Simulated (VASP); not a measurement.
A run of VASP 6.6.1 is set up as follows.

The input POSCAR:

```
Al2O3
1.0
    3.1569519992      0.0000000000      0.0000000000
    0.0000000000     12.0166570100      0.0000000000
   -1.3950799349      0.0000000000      5.0120095946
Al O
8 12
Direct
    0.5802465300      0.8342206100      0.1580589700
    0.8189396900      0.5667866500      0.1780683200
    0.1810603100      0.0667866500      0.3219316800
    0.4197534700      0.3342206100      0.3419410300
    0.5802465300      0.6657793900      0.6580589700
    0.8189396900      0.9332133500      0.6780683200
    0.1810603100      0.4332133500      0.8219316800
    0.4197534700      0.1657793900      0.8419410300
    0.0183460200      0.8737524300      0.0060725300
    0.5963683400      0.6944494300      0.0056646200
    0.6731150300      0.9920651300      0.3098719500
    0.3268849700      0.4920651300      0.1901280500
    0.9816539800      0.3737524300      0.4939274700
    0.4036316600      0.1944494300      0.4943353800
    0.5963683400      0.8055505700      0.5056646200
    0.0183460200      0.6262475700      0.5060725300
    0.6731150300      0.5079348700      0.8098719500
    0.3268849700      0.0079348700      0.6901280500
    0.4036316600      0.3055505700      0.9943353800
    0.9816539800      0.1262475700      0.9939274700
```

Contents of INCAR.step1:

```
SYSTEM = Al2O3
  ALGO = Normal
  EDIFF = 1E-4
  ENCUT = 520
  GGA = PE
  ISMEAR = -1
  LASPH = .True.
  LCHARG = .False.
  LREAL = Auto
  LWAVE = .True.
  NBANDS = 64
  NELM = 100
  PREC = Accurate
  SIGMA = 0.02
```

The input INCAR.step2:

```
SYSTEM = Al2O3
  ALGO = Normal
  EDIFF = 1E-8
  ENCUT = 520
  ISIF = 2
  ISMEAR = -1
  ISTART = 1
  LASPH = .True.
  LCHARG = .False.
  LEFG = .True.
  LMIXTAU = .True.
  LREAL = Auto
  LWAVE = .False.
  METAGGA = R2SCAN
  NBANDS = 64
  NELM = 100
  PREC = Accurate
  SIGMA = 0.02
```

File KPOINTS:

```
k-points
0
Gamma
  8 2 5
  0 0 0
```

Potentials or basis: VASP PAW PBE potentials, release 64 (Al, O).

Run with:

```console
$ cat potpaw_PBE.64/Al/POTCAR potpaw_PBE.64/O/POTCAR > POTCAR
$ cp INCAR.step1 INCAR
$ mpirun -np 1 vasp_std > vasp.out
$ cp INCAR.step2 INCAR
$ mpirun -np 1 vasp_std > vasp.out
```

What does it give for the largest force?

0.026 eV/Å.

Predict the band gap on the k mesh.

5.21 eV, direct.

Predict the pressure.

0.3 GPa.

Stress tensor (GPa, compression positive):
```
0.36 0.00 0.01
0.00 0.22 0.00
0.01 0.00 0.29
```

Caveat: without QUAD_EFG the Cq values of the log hold for a quadrupole moment of 1 mb, not for the nuclei; the PAW data sets were made with another functional, which shifts forces and pressure a little. r2SCAN opens gaps a little over a GGA but as a rule still falls short of measured ones.

Cost: the VASP run behind this (20 atoms in its input) needed 16 min on one MPI rank of Intel Xeon 6975P-C (Granite Rapids). The host was shared, so the time is rough.
